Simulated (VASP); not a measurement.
# Hf3TiN4 in VASP: a series of runs, part 2 of 2

VASP 6.6.1.

## (3) Relaxation of cell and atoms, PBE

INCAR reads:

```
SYSTEM = Hf3TiN4
PREC     = Accurate       ! precision mode
ENCUT    = 600            ! plane-wave cutoff, eV
EDIFF    = 1E-6           ! SCF threshold, eV
ISMEAR   = 0              ! smearing method
SIGMA    = 0.1            ! smearing width, eV
LREAL    = .False.        ! projectors in reciprocal space
LASPH    = .True.         ! aspherical terms in the spheres
NELM     = 60             ! most SCF steps
ALGO     = Normal         ! electronic algorithm
ISIF     = 3              ! what is computed and relaxed
LWAVE    = .False.        ! write WAVECAR
LCHARG   = .False.        ! write CHGCAR
GGA      = PE             ! functional
IBRION   = 2              ! ionic algorithm
NSW      = 100            ! ionic steps
EDIFFG   = -0.01          ! ionic threshold
```

KPOINTS reads:

```
Automatic mesh
0
Gamma
  8 8 8
  0 0 0
```

POSCAR reads:

```
Hf3TiN4
1.0
    4.4904644000      0.0000000000      0.0000000000
    0.0000000000      4.4904644000      0.0000000000
    0.0000000000      0.0000000000      4.4904644000
Hf Ti N
3 1 4
Direct
    0.5000000000      0.0000000000      0.0000000000
    0.0000000000      0.0000000000      0.5000000000
    0.0000000000      0.5000000000      0.0000000000
    0.5000000000      0.5000000000      0.5000000000
    0.0000000000      0.5000000000      0.5000000000
    0.5000000000      0.5000000000      0.0000000000
    0.0000000000      0.0000000000      0.0000000000
    0.5000000000      0.0000000000      0.5000000000
```

Potentials or basis: VASP PAW PBE potentials, release 64 (Hf_pv, Ti_sv, N).

The run is started by

```
> cat potpaw_PBE.64/Hf_pv/POTCAR potpaw_PBE.64/Ti_sv/POTCAR potpaw_PBE.64/N/POTCAR > POTCAR
> mpirun -np 1 vasp_std > vasp.out
```

OUTCAR:

```text
SYSTEM = Hf3TiN4
   PREC = Accurate
   ENCUT = 600
   EDIFF = 1E-6
   ISMEAR = 0
   LREAL = .False.
   LASPH = .True.
   NELM = 60
   ISIF = 3
   GGA = PE
   IBRION = 2
   NSW = 100
   EDIFFG = -0.01

 ion  position               nearest neighbor table
   1  0.500  0.000  0.000-   6 2.25   7 2.25   8 2.25   8 2.25   6 2.25   7 2.25   2 3.18   4 3.18
                             2 3.18   3 3.18   4 3.18   3 3.18   4 3.18   2 3.18   3 3.18   4 3.18
   2  0.000  0.000  0.500-   5 2.25   7 2.25   8 2.25   7 2.25   5 2.25   8 2.25   1 3.18   3 3.18
                             1 3.18   3 3.18   4 3.18   3 3.18   3 3.18   1 3.18   4 3.18   4 3.18
   3  0.000  0.500  0.000-   5 2.25   6 2.25   7 2.25   5 2.25   7 2.25   6 2.25   2 3.18   4 3.18
                             1 3.18   1 3.18   2 3.18   2 3.18   2 3.18   1 3.18   4 3.18   4 3.18
   4  0.500  0.500  0.500-   5 2.25   6 2.25   8 2.25   6 2.25   8 2.25   5 2.25   1 3.18   3 3.18
                             1 3.18   1 3.18   2 3.18   2 3.18   1 3.18   2 3.18   3 3.18   3 3.18
   5  0.000  0.500  0.500-   2 2.25   3 2.25   4 2.25   3 2.25   2 2.25   4 2.25
   6  0.500  0.500  0.000-   1 2.25   3 2.25   4 2.25   4 2.25   1 2.25   3 2.25
   7  0.000  0.000  0.000-   1 2.25   2 2.25   3 2.25   2 2.25   3 2.25   1 2.25
   8  0.500  0.000  0.500-   1 2.25   2 2.25   4 2.25   1 2.25   4 2.25   2 2.25

  LATTYP: Found a simple cubic cell.
 ALAT       =     4.4904644000

  Lattice vectors:

 A1 = (   4.4904644000,   0.0000000000,   0.0000000000)
 A2 = (   0.0000000000,   4.4904644000,   0.0000000000)
 A3 = (   0.0000000000,   0.0000000000,   4.4904644000)

Analysis of symmetry for initial positions (statically):
=====================================================================
 Subroutine PRICEL returns:
 Original cell was already a primitive cell.

 Routine SETGRP: Setting up the symmetry group for a
 simple cubic supercell.

 Subroutine GETGRP returns: Found 48 space group operations
 (whereof 48 operations were pure point group operations)
 out of a pool of 48 trial point group operations.

The static configuration has the point symmetry O_h .

Analysis of symmetry for dynamics (positions and initial velocities):
[... 148 lines left out ...]
   GGA     = PE    functional components
   LHFCALC =     F    Hartree Fock is set to
   AEXX    =    0.0000 exact exchange contribution
   IVDW    =     0    specifies the selected vdW correction
   LEPSILON=     F    determine dielectric tensor
   LRPA    =     F    only Hartree local field effects (RPA)
 conjugate gradient relaxation of ions
 non-spin polarized calculation
 Gauss-broadening in eV      SIGMA  =   0.10
  energy-cutoff  :      600.00
  volume of cell :       90.55
 maximum number of plane-waves:      3050
 NGX is ok and might be reduce to    36

--------------------------------------- Ionic step        1  -------------------------------------------

 number of electron      61.9999994 magnetization

 Free energy of the ion-electron system (eV)
  ---------------------------------------------------
  ext. energy  EPLUGINS =         0.00000000
  ---------------------------------------------------
  free energy    TOTEN  =       -84.80274467 eV

  energy without entropy =      -84.78326077  energy(sigma->0) =      -84.79300272

------------------------ aborting loop because EDIFF is reached ----------------------------------------

  FORCE on cell =-STRESS in cart. coord.  units (eV):
  Direction    XX          YY          ZZ          XY          YZ          ZX
  --------------------------------------------------------------------------------------
  -------------------------------------------------------------------------------------
  Total       -1.0941877     -1.0941877     -1.0941877      0.0000000      0.0000000     -0.0000000
  in kB      -19.3610378    -19.3610378    -19.3610378      0.0000000      0.0000000     -0.0000000
  external PRESSURE =     -19.3610378 kB  Pullay stress =       0.0000000 kB
[... 71 lines left out ...]
--------------------------------------- Ionic step        3  -------------------------------------------

 number of electron      61.9999992 magnetization

 Free energy of the ion-electron system (eV)
  ---------------------------------------------------
  ext. energy  EPLUGINS =         0.00000000
  ---------------------------------------------------
  free energy    TOTEN  =       -84.80676439 eV

  energy without entropy =      -84.78741353  energy(sigma->0) =      -84.79708896

 E-fermi :   8.7754     XC(G=0): -12.6857

 val. band max:        8.7490810364   @ k =   0.1250   0.1250   0.1250
 cond. band min:       8.8015454241   @ k =   0.3750   0.2500   0.1250
 fundamental gap:      0.0524643877
 Fermi energy:         8.7754127660

 k-point     1 :       0.0000    0.0000    0.0000
  band No.  band energies     occupation
      1     -49.1091      2.00000
      2     -25.4115      2.00000
      3     -25.4115      2.00000
      4     -25.4115      2.00000
      5     -22.9118      2.00000
      6     -22.9118      2.00000
[... 949 lines left out ...]
     36      11.1114      0.00000
     37      11.5888      0.00000

 [... further k-points ...]
[... 5 lines left out ...]
  --------------------------------------------------------------------------------------
  -------------------------------------------------------------------------------------
  Total        0.0278671      0.0278671      0.0278671      0.0000000      0.0000000     -0.0000000
  in kB        0.4967095      0.4967095      0.4967095      0.0000000      0.0000000     -0.0000000
  external PRESSURE =       0.4967095 kB  Pullay stress =       0.0000000 kB
[... 23 lines left out ...]
  FREE ENERGIE OF THE ION-ELECTRON SYSTEM (eV)
  ---------------------------------------------------
  free  energy   TOTEN  =       -84.8067643870 eV

  energy  without entropy=      -84.7874135287  energy(sigma->0) =      -84.79708896

 reached required accuracy - stopping structural energy minimisation
```

Run time: 11 min. Hardware: 1 thread of AMD EPYC 7R13, shared host; peak memory 0.3 GiB.

What came out:

```
Free energy                           : -84.8068 eV
Relaxed volume                        : 11.24 Å³/atom
Relaxed cell                          : a = 4.480 Å, b = 4.480 Å, c = 4.480 Å, α = 90.00°, β = 90.00°, γ = 90.00°
Space group after relaxing (to 0.1 Å) : Pm-3m (No. 221)
Energy gained by relaxing             : 0.5 meV/atom
Ionic steps                           : 3
Pressure after relaxing               : 0.0 GPa
Band gap on the k mesh                : zero (bands 31 and 32 overlap by 4.04 eV)
```

The path:
```csv
step,energy change (eV),largest force (eV/Å),pressure (GPa),volume (Å³)
1,0.0000,0.0000,-1.94,90.55
2,0.0079,0.0000,3.46,88.77
3,-0.0040,0.0000,0.05,89.89
```

Final structure:
```
Hf Ti N
1.0
     4.47954    0.00000    0.00000
     0.00000    4.47954    0.00000
     0.00000    0.00000    4.47954
Hf Ti N
3 1 4
Cartesian
  2.2398 0.0000 0.0000
  0.0000 0.0000 2.2398
  0.0000 2.2398 0.0000
  2.2398 2.2398 2.2398
  0.0000 2.2398 2.2398
  2.2398 2.2398 0.0000
  0.0000 0.0000 0.0000
  2.2398 0.0000 2.2398
```

Levels at points of the mesh, in eV from the Fermi level:
```
           k point  band 28  band 29  band 30  band 31  band 32  band 33  band 34  band 35
(0.00, 0.00, 0.00)    -3.28    -3.28    -2.68    -2.68    -2.68    -0.38    -0.38    -0.38
(0.50, 0.00, 0.00)    -3.55    -3.55    -2.30    -2.03     0.61     0.61     1.21     1.51
(0.50, 0.50, 0.00)    -4.84    -4.84     0.75     0.75     1.36     1.77     2.03     2.19
(0.50, 0.50, 0.50)    -5.28    -5.28     1.37     1.37     1.37     3.68     3.68     3.68
```

Caveat: spin-orbit coupling is left out, which moves the levels of the heavy elements.

## (4) Single point, PBE

INCAR reads:

```
PREC     = Accurate       # precision mode
ENCUT    = 520            # plane-wave cutoff, eV
EDIFF    = 1E-6           # SCF threshold, eV
ISMEAR   = 0              # smearing method
SIGMA    = 0.2            # smearing width, eV
LREAL    = False          # projectors in reciprocal space
LASPH    = True           # aspherical terms in the spheres
NELM     = 80             # most SCF steps
ALGO     = Normal         # electronic algorithm
ISIF     = 2              # what is computed and relaxed
LWAVE    = False          # write WAVECAR
LCHARG   = False          # write CHGCAR
GGA      = PE             # functional
NBANDS   = 41             # bands
```

KPOINTS reads:

```
Automatic mesh
0
Gamma
  6 6 6
```

POSCAR reads:

```
Hf3TiN4
1.0
    4.4907279493     -0.0012116308     -0.0000067318
   -0.0012171020      4.4912657466      0.0004531122
   -0.0000065520      0.0004506127      4.4908213593
Hf Ti N
3 1 4
Direct
    0.4999993984      0.0000001832     -0.0000055251
    0.0000005353      0.0000013132      0.5000055089
   -0.0000011704      0.4999985677     -0.0000055735
    0.5000032754      0.5000037758      0.5000025068
   -0.0000018696      0.5000009372      0.5000002445
    0.5000002120      0.4999994685     -0.0000022846
   -0.0000018717     -0.0000023102      0.0000053015
    0.5000014905     -0.0000019356      0.4999998214
```

The run is started by

```
> cat potpaw_PBE.64/Hf_pv/POTCAR potpaw_PBE.64/Ti_sv/POTCAR potpaw_PBE.64/N/POTCAR > POTCAR
> mpirun -np 1 vasp_std > vasp.out
```

Run time: 13 min. Hardware: 1 thread of AMD EPYC 7R13, shared host; peak memory 0.47 GiB.

The run converged. Its results:

```yaml
Free_energy: -84.8259 eV
Pressure: -1.8 GPa
Band_gap_on_the_k_mesh: zero (bands 31 and 32 overlap by 4.03 eV)
```

Stress tensor (GPa, compression positive):
```
-1.82  0.07  0.00
 0.07 -1.87 -0.03
 0.00 -0.03 -1.83
```

Levels at points of the mesh, in eV from the Fermi level:
| k point | band 27 | band 28 | band 29 | band 30 | band 31 | band 32 | band 33 | band 34 | band 35 | band 36 |
| --- | --- | --- | --- | --- | --- | --- | --- | --- | --- | --- |
| (0.00, 0.00, 0.00) | -3.20 | -3.20 | -3.20 | -2.60 | -2.60 | -2.60 | -0.31 | -0.31 | -0.31 | 1.08 |
| (0.50, 0.00, 0.00) | -3.50 | -3.47 | -3.47 | -2.23 | -1.94 | 0.67 | 0.67 | 1.28 | 1.55 | 1.56 |
| (0.00, 0.50, 0.00) | -3.50 | -3.47 | -3.47 | -2.23 | -1.94 | 0.67 | 0.67 | 1.28 | 1.55 | 1.55 |
| (0.50, 0.50, 0.00) | -4.85 | -4.76 | -4.76 | 0.82 | 0.83 | 1.42 | 1.83 | 2.06 | 2.22 | 2.22 |
| (0.00, 0.00, 0.50) | -3.50 | -3.47 | -3.47 | -2.23 | -1.94 | 0.67 | 0.67 | 1.28 | 1.55 | 1.56 |
| (0.50, 0.00, 0.50) | -4.85 | -4.76 | -4.76 | 0.83 | 0.83 | 1.42 | 1.83 | 2.06 | 2.22 | 2.22 |
| (0.00, 0.50, 0.50) | -4.85 | -4.76 | -4.76 | 0.82 | 0.83 | 1.42 | 1.83 | 2.06 | 2.22 | 2.22 |
| (0.50, 0.50, 0.50) | -5.87 | -5.17 | -5.17 | 1.43 | 1.43 | 1.43 | 3.69 | 3.69 | 3.69 | 3.72 |

Caveat: spin-orbit coupling is left out, which moves the levels of the heavy elements.

## (5) Overview

```tsv
task	spin	cell	k mesh	cutoff (eV)	smearing	gap on the mesh (eV)	pressure (GPa)
single point	collinear	a = 4.490 Å, 8 atoms	4 × 4 × 4	520	gaussian 0.1 eV	none	-2.1
relaxation of cell and atoms	off	relaxed from a = 4.490 Å, 8 atoms	8 × 8 × 8	600	gaussian 0.1 eV	none	0.0
single point	off	a = 4.491 Å, 8 atoms	6 × 6 × 6	520	gaussian 0.2 eV	none	-1.8
```

Alike in all rows: level PBE; potentials or basis VASP PAW PBE potentials, release 64 (Hf_pv, Ti_sv, N).

Caveats: spin-orbit coupling is left out, which moves the levels of the heavy elements.

Total energies depend on the potentials used, so only differences within one code and one set of settings carry meaning.

The gap in the log of VASP goes by the Fermi energy; the results here count the filled bands.